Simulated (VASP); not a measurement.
# SrO (Fm-3m) in VASP: further runs

Runs on SrO. Level: LDA. Tasks: single point, relaxation of cell and atoms.

Everything below comes from runs of VASP 6.6.1. Logs are shortened: lines on timing, memory, paths and dates and some standing lists are left out, and cuts for length are marked.

## (1) The cell of the first run

The structure is cubic, space group Fm-3m (No. 225). Conventional cell: a = 5.130 Å, b = 5.130 Å, c = 5.130 Å, α = 90.00°, β = 90.00°, γ = 90.00°. Sr (site symmetry m-3m) has 6 O at 2.56 Å within 3.4 Å. Within 3.4 Å of O (site symmetry m-3m) lie 6 Sr at 2.56 Å.

## (2) Single point, LDA

File INCAR:

```
SYSTEM = SrO
  PREC = Accurate
  ENCUT = 600
  EDIFF = 1E-6
  ISMEAR = 0
  SIGMA = 0.1
  LREAL = .False.
  LASPH = .True.
  NELM = 120
  ALGO = Normal
  ISIF = 2
  LWAVE = .False.
  LCHARG = .False.
  GGA = CA
  NBANDS = 15
  GGA_COMPAT = .False.
```

File KPOINTS:

```
Automatic mesh
0
Gamma
  6 6 6
  0 0 0
```

File POSCAR:

```
SrO
1.0
    0.0000000000      2.5650000000      2.5650000000
    2.5650000000      0.0000000000      2.5650000000
    2.5650000000      2.5650000000      0.0000000000
Sr O
1 1
Direct
    0.0000000000      0.0000000000      0.0000000000
    0.5000000000      0.5000000000      0.5000000000
```

Potentials or basis: VASP PAW LDA potentials, release 64 (Sr_sv, O).

Command:

```sh
$ cat potpaw_LDA.64/Sr_sv/POTCAR potpaw_LDA.64/O/POTCAR > POTCAR
$ mpirun -np 1 vasp_std > vasp.out
```

OUTCAR:

```text
SYSTEM = SrO
   PREC = Accurate
   ENCUT = 600
   EDIFF = 1E-6
   ISMEAR = 0
   LREAL = .False.
   LASPH = .True.
   NELM = 120
   ISIF = 2
   GGA = CA

 ion  position               nearest neighbor table
   1  0.000  0.000  0.000-   2 2.56   2 2.56   2 2.56   2 2.56   2 2.56   2 2.56
   2  0.500  0.500  0.500-   1 2.56   1 2.56   1 2.56   1 2.56   1 2.56   1 2.56

  LATTYP: Found a face centered cubic cell.
 ALAT       =     5.1300000000

  Lattice vectors:

 A1 = (   0.0000000000,   2.5650000000,   2.5650000000)
 A2 = (   2.5650000000,   0.0000000000,   2.5650000000)
 A3 = (   2.5650000000,   2.5650000000,   0.0000000000)

Analysis of symmetry for initial positions (statically):
=====================================================================
 Subroutine PRICEL returns:
 Original cell was already a primitive cell.

 Routine SETGRP: Setting up the symmetry group for a
 face centered cubic supercell.

 Subroutine GETGRP returns: Found 48 space group operations
 (whereof 48 operations were pure point group operations)
 out of a pool of 48 trial point group operations.

The static configuration has the point symmetry O_h .

Analysis of symmetry for dynamics (positions and initial velocities):
=====================================================================
 Subroutine PRICEL returns:
 Original cell was already a primitive cell.

 Routine SETGRP: Setting up the symmetry group for a
 face centered cubic supercell.

 Subroutine GETGRP returns: Found 48 space group operations
 (whereof 48 operations were pure point group operations)
 out of a pool of 48 trial point group operations.

The dynamic configuration has the point symmetry O_h .

 Subroutine INISYM returns: Found 48 space group operations
 (whereof 48 operations are pure point group operations),
 and found     1 'primitive' translations

----------------------------------------------------------------------------------------

                                     Primitive cell

  volume of cell :      33.7514

  direct lattice vectors                    reciprocal lattice vectors
     0.000000000  2.565000000  2.565000000    -0.194931774  0.194931774  0.194931774
     2.565000000  0.000000000  2.565000000     0.194931774 -0.194931774  0.194931774
     2.565000000  2.565000000  0.000000000     0.194931774  0.194931774 -0.194931774

  length of vectors
     3.627457787  3.627457787  3.627457787     0.337631736  0.337631736  0.337631736

  position of ions in fractional coordinates (direct lattice)
     0.000000000  0.000000000  0.000000000
     0.500000000  0.500000000  0.500000000

  ion indices of the primitive-cell ions
   primitive index   ion index
                 1           1
                 2           2

----------------------------------------------------------------------------------------

 KPOINTS: Automatic mesh

Automatic generation of k-mesh.
 Grid dimensions read from file:
 generate k-points for:    6    6    6

 Generating k-lattice:

  Cartesian coordinates                     Fractional coordinates (reciprocal lattice)
    -0.032488629  0.032488629  0.032488629     0.166666667  0.000000000  0.000000000
     0.032488629 -0.032488629  0.032488629     0.000000000  0.166666667  0.000000000
     0.032488629  0.032488629 -0.032488629     0.000000000  0.000000000  0.166666667

  Length of vectors
     0.056271956  0.056271956  0.056271956

  Shift w.r.t. Gamma in fractional coordinates (k-lattice)
     0.000000000  0.000000000  0.000000000

 Subroutine IBZKPT returns following result:
 ===========================================

 Found     16 irreducible k-points:

 Following reciprocal coordinates:
            Coordinates               Weight
  0.000000  0.000000  0.000000      1.000000
  0.166667  0.000000  0.000000      8.000000
  0.333333  0.000000  0.000000      8.000000
  0.500000  0.000000  0.000000      4.000000
  0.166667  0.166667  0.000000      6.000000
  0.333333  0.166667  0.000000     24.000000
[... 8 lines left out ...]
 -0.333333  0.333333  0.166667     24.000000
 -0.333333  0.500000  0.166667     12.000000
   k-points           NKPTS =     16   k-points in BZ     NKDIM =     16   number of bands    NBANDS=     15
   number of dos      NEDOS =    301   number of ions     NIONS =      2
   total plane-waves  NPLWV =  27000
   dimension x,y,z NGX =    30 NGY =   30 NGZ =   30
   dimension x,y,z NGXF=    60 NGYF=   60 NGZF=   60
   ions per type =               1   1
   NGX,Y,Z   is equivalent  to a cutoff of  13.75, 13.75, 13.75 a.u.
   NGXF,Y,Z  is equivalent  to a cutoff of  27.50, 27.50, 27.50 a.u.
 SYSTEM =  SrO
   PREC   = accura    normal or accurate (medium, high low for compatibility)
   ISTART =      0    job   : 0-new  1-cont  2-samecut
   ICHARG =      2    charge: 1-file 2-atom 10-const
   ISPIN  =      1    spin polarized calculation?
   LNONCOLLINEAR =      F non collinear calculations
   LSORBIT =      F    spin-orbit coupling
   LASPH  =      T    aspherical Exc in radial PAW
   ENCUT  =  600.0 eV  44.10 Ry    6.64 a.u.   7.24  7.24  7.24*2*pi/ulx,y,z
   NELM   =    120;   NELMIN=  2; NELMDL= -5     # of ELM steps
   EDIFF  = 0.1E-05   stopping-criterion for ELM
   LREAL  =      F    real-space projection
   EDIFFG = 0.1E-04   stopping-criterion for IOM
   NSW    =      0    number of steps for IOM
   IBRION =     -1    ionic relax: 0-MD 1-quasi-New 2-CG
   NFREE  =      0    steps in history (QN), initial steepest desc. (CG)
   ISIF   =      2    stress and relaxation
   ISYM   =      2    0-nonsym 1-usesym 2-fastsym
   POTIM  = 0.5000    time-step for ionic-motion
   TEBEG  =    0.0;   TEEND  =   0.0 temperature during run
   PSTRESS=    0.0 pullay stress
   NELECT =      16.0000    total number of electrons
   NUPDOWN=      -1.0000    fix difference up-down
   EMIN   =  10.00;   EMAX   =-10.00  energy-range for DOS
   EFERMI =   0.00;   METHOD = LEGACY
   ISMEAR =     0;   SIGMA  =   0.10  broadening in eV -4-tet -1-fermi 0-gaus
   EFERMI_NEDOS =   21; number of points for ismear=-14 and -15
   IALGO  =     38    algorithm
   IMIX   =      4    mixing-type and parameters
     AMIX     =   0.40;   BMIX     =  1.00
     AMIX_MAG =   1.60;   BMIX_MAG =  1.00
  volume/ion in A,a.u.               =      16.88       113.88
  Fermi-wavevector in a.u.,A,eV,Ry     =   1.276490  2.412217 22.169701  1.629427
  Thomas-Fermi vector in A             =   2.409143
   LORBIT       =      0    0 simple, 1 ext, 2 COOP (PROOUT), +10 PAW based schemes
   GGA     = CA    functional components
   LHFCALC =     F    Hartree Fock is set to
   AEXX    =    0.0000 exact exchange contribution
   IVDW    =     0    specifies the selected vdW correction
   LEPSILON=     F    determine dielectric tensor
   LRPA    =     F    only Hartree local field effects (RPA)
 non-spin polarized calculation
 Gauss-broadening in eV      SIGMA  =   0.10
  energy-cutoff  :      600.00
  volume of cell :       33.75
 maximum number of plane-waves:      1158
 NGX is ok and might be reduce to    30

 number of electron      15.9999997 magnetization

 Free energy of the ion-electron system (eV)
  ---------------------------------------------------
  ext. energy  EPLUGINS =         0.00000000
  ---------------------------------------------------
  free energy    TOTEN  =       -13.38033999 eV

  energy without entropy =      -13.38033999  energy(sigma->0) =      -13.38033999

 E-fermi :   1.8205     XC(G=0): -10.5602

 val. band max:        1.3761547870   @ k =   0.0000   0.0000   0.0000
 cond. band min:       4.4712716222   @ k =   0.5000   0.5000   0.0000
 fundamental gap:      3.0951168352
 Fermi energy:         1.8204896164

 k-point     1 :       0.0000    0.0000    0.0000
  band No.  band energies     occupation
      1     -30.6839      2.00000
      2     -13.3924      2.00000
      3     -12.4027      2.00000
      4     -12.4027      2.00000
      5     -12.4027      2.00000
      6       1.3762      2.00000
      7       1.3762      2.00000
      8       1.3762      2.00000
      9       5.2271      0.00000
     10       7.4960      0.00000
     11       7.4960      0.00000
     12       7.4960      0.00000
     13       9.7362      0.00000
     14       9.7362      0.00000
     15      13.8510      0.00000

 k-point     2 :       0.1667    0.0000    0.0000
  band No.  band energies     occupation
      1     -30.6471      2.00000
      2     -14.0154      2.00000
      3     -12.4248      2.00000
      4     -12.4248      2.00000
      5     -11.8667      2.00000
      6       0.6198      2.00000
      7       1.0358      2.00000
      8       1.0358      2.00000
      9       6.3999      0.00000
     10       7.2820      0.00000
     11       8.0436      0.00000
     12       8.0436      0.00000
     13      10.4519      0.00000
     14      10.4519      0.00000
     15      15.5632      0.00000

 k-point     3 :       0.3333    0.0000    0.0000
  band No.  band energies     occupation
      1     -30.5722      2.00000
      2     -14.7497      2.00000
      3     -12.4682      2.00000
      4     -12.4682      2.00000
      5     -11.3070      2.00000
      6      -0.4455      2.00000
      7       0.4559      2.00000
      8       0.4559      2.00000
      9       7.4748      0.00000
     10       8.5432      0.00000
     11       9.3762      0.00000
     12       9.3762      0.00000
     13      12.0558      0.00000
     14      12.0558      0.00000
     15      17.2217      0.00000
[... 199 lines left out ...]
 k-point    15 :      -0.3333    0.3333    0.1667
  band No.  band energies     occupation
      1     -30.5003      2.00000
      2     -14.4744      2.00000
      3     -12.9756      2.00000
      4     -12.8153      2.00000
      5     -11.6361      2.00000
      6       0.0015      2.00000
      7       0.6926      2.00000
      8       0.7590      2.00000
      9       7.4870      0.00000
     10       7.6081      0.00000
     11      10.3984      0.00000
     12      11.5125      0.00000
     13      12.9114      0.00000
     14      14.2139      0.00000
     15      15.0702      0.00000

 k-point    16 :      -0.3333    0.5000    0.1667
  band No.  band energies     occupation
      1     -30.4894      2.00000
      2     -14.0159      2.00000
      3     -13.2814      2.00000
      4     -12.9633      2.00000
      5     -11.9449      2.00000
      6       0.4649      2.00000
      7       0.9258      2.00000
      8       1.0384      2.00000
      9       5.8897      0.00000
     10       8.8765      0.00000
     11       9.8701      0.00000
     12      12.4502      0.00000
     13      12.5915      0.00000
     14      14.1970      0.00000
     15      14.8547      0.00000

------------------------ aborting loop because EDIFF is reached ----------------------------------------

  FORCE on cell =-STRESS in cart. coord.  units (eV):
  Direction    XX          YY          ZZ          XY          YZ          ZX
  --------------------------------------------------------------------------------------
  -------------------------------------------------------------------------------------
  Total       -0.6527929     -0.6527929     -0.6527929      0.0000000      0.0000000      0.0000000
  in kB      -30.9880264    -30.9880264    -30.9880264      0.0000000      0.0000000      0.0000000
  external PRESSURE =     -30.9880264 kB  Pullay stress =       0.0000000 kB

 VOLUME and BASIS-vectors are now :
 -----------------------------------------------------------------------------
  energy-cutoff  :      600.00
  volume of cell :       33.75
      direct lattice vectors                 reciprocal lattice vectors
     0.000000000  2.565000000  2.565000000    -0.194931774  0.194931774  0.194931774
     2.565000000  0.000000000  2.565000000     0.194931774 -0.194931774  0.194931774
     2.565000000  2.565000000  0.000000000     0.194931774  0.194931774 -0.194931774

 POSITION                                       TOTAL-FORCE (eV/Angst)
 -----------------------------------------------------------------------------------
      0.00000      0.00000      0.00000         0.000000     -0.000000      0.000000
      2.56500      2.56500      2.56500        -0.000000      0.000000     -0.000000
 -----------------------------------------------------------------------------------
    total drift:                                0.000000      0.000000      0.000000

  FREE ENERGIE OF THE ION-ELECTRON SYSTEM (eV)
  ---------------------------------------------------
  free  energy   TOTEN  =       -13.3803399935 eV

  energy  without entropy=      -13.3803399935  energy(sigma->0) =      -13.38033999
```

Run time: 25 s. Hardware: 1 thread of Intel Xeon 8259CL, shared host; peak memory 0.15 GiB.

What came out:

* Free energy: -13.3803 eV
* Pressure: -3.1 GPa
* Band gap on the k mesh: 3.10 eV (least direct gap 3.17 eV)

Levels at points of the mesh, in eV from the valence-band top:
```tsv
k point	band 4	band 5	band 6	band 7	band 8	band 9	band 10	band 11	band 12	band 13
(0.00, 0.00, 0.00)	-13.78	-13.78	0.00	0.00	0.00	3.85	6.12	6.12	6.12	8.36
(0.50, 0.00, 0.00)	-13.87	-12.48	-2.26	-1.17	-1.17	6.48	8.33	8.84	8.84	12.02
(0.50, 0.50, 0.00)	-14.17	-14.17	-0.41	-0.08	-0.08	3.10	7.81	10.23	10.24	11.20
```

Caveat: the cell stands under tension.

## (3) Single point, LDA

This run uses another cell than the first one, of 16.24 Å³/atom.

File INCAR:

```
SYSTEM = SrO
PREC = Accurate ; ENCUT = 600
EDIFF = 1E-6 ; ISMEAR = 0
SIGMA = 0.02 ; LREAL = .FALSE.
LASPH = .TRUE. ; NELM = 120
ALGO = Normal ; ISIF = 2
LWAVE = .FALSE. ; LCHARG = .FALSE.
NBANDS = 15 ; GGA_COMPAT = .FALSE.
```

File KPOINTS:

```
Automatic mesh
0
G
  8 8 8
  0 0 0
```

File POSCAR:

```
SrO
1.0
    0.0000000000      2.5323402340      2.5323402340
    2.5323402340      0.0000000000      2.5323402340
    2.5323402340      2.5323402340      0.0000000000
Sr O
1 1
Direct
    0.0000000000      0.0000000000      0.0000000000
    0.5000000000      0.5000000000      0.5000000000
```

Potentials or basis: VASP PAW LDA potentials, release 64 (Sr_sv, O).

Command:

```sh
$ cat potpaw_LDA.64/Sr_sv/POTCAR potpaw_LDA.64/O/POTCAR > POTCAR
$ mpirun -np 1 vasp_std > vasp.out
```

Run time: 35 s. Hardware: 1 thread of Intel Xeon 8259CL, shared host; peak memory 0.16 GiB.

It converged, with:

```yaml
Free_energy: -13.3888 eV
Pressure: 0.7 GPa
Band_gap_on_the_k_mesh: 3.06 eV (least direct gap 3.11 eV)
```

Levels at points of the mesh, in eV from the valence-band top:
| k point | band 6 | band 7 | band 8 | band 9 | band 10 | band 11 |
| --- | --- | --- | --- | --- | --- | --- |
| (0.00, 0.00, 0.00) | 0.00 | 0.00 | 0.00 | 4.13 | 6.20 | 6.20 |
| (0.50, 0.00, 0.00) | -2.33 | -1.25 | -1.25 | 6.64 | 8.63 | 9.07 |
| (0.50, 0.50, 0.00) | -0.34 | -0.05 | -0.05 | 3.06 | 8.11 | 10.49 |

[end of part 1 of 2]
